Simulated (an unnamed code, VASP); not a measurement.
Sc4InSb: VASP beside the unnamed code

```
Sc In Sb
1.0
     4.64119    0.00000    0.00000
     0.00000    4.64119    0.00000
     0.00000    0.00000    6.57774
Sc In Sb
4 1 1
Direct
  0.50000 0.00000 0.75658
  0.00000 0.50000 0.24342
  0.50000 0.00000 0.24342
  0.00000 0.50000 0.75658
  0.00000 0.00000 0.00000
  0.50000 0.50000 0.50000
```

Change from the starting cell: species swapped into the Na4SeS type (P4/mmm, No. 123).

Alike in both runs: task relaxation of cell and atoms; functional PBE; k mesh 4 × 4 × 4; occupations gaussian, width 0.1 eV; no spin polarisation.

|  | VASP | unnamed code |
| --- | --- | --- |
| version | VASP 6.6.1 | unnamed code |
| potentials or method | VASP PAW PBE potentials, release 64 (Sc_sv, In_d, Sb) | scalar-relativistic, plane waves, PAW |
| plane-wave cutoff (eV) | 600 | 420 |
| valence electrons in the cell | 62 | 72 |

VASP gave:

| Item | Value |
| --- | --- |
| gap on the k mesh at the Fermi level, each at its own relaxed structure (eV) | none |
| relaxed volume (Å³/atom) | 26.62 |
| relaxed length of the cell vector where the two differ most in proportion (Å) | 6.784 |

Problem. What did the unnamed code give for the same quantities?

Solution. gap on the k mesh at the Fermi level, each at its own relaxed structure (eV): none; relaxed volume (Å³/atom): 26.72; relaxed length of the cell vector where the two differ most in proportion (Å): 6.807.

A gap of «none» marks a metal or a gap that the smearing closes. VASP's potentials hold 62 valence electrons a cell and the unnamed code's 72, so a difference there can come from the potentials and not from the codes.

Spin-orbit coupling is off throughout.

Run times:

|  | VASP | unnamed code |
| --- | --- | --- |
| wall time | not given | 37 s |
| run on | 1 core | 1 thread |
| processor | AMD EPYC 9R45 (Zen 5) | Arm Neoverse V1 |
| launch command | `mpirun -np 1 vasp_std > vasp.out` | `dft run input.yaml --threads 1 --pin off --max-ram 2560MiB --backend cpu --events-out ev --progress --plain --runs-dir out` |

Each time is that of a single run on a shared host, so it is rough. The unnamed code's time covers its whole relaxation, of 4 steps. The unnamed code was a development build.
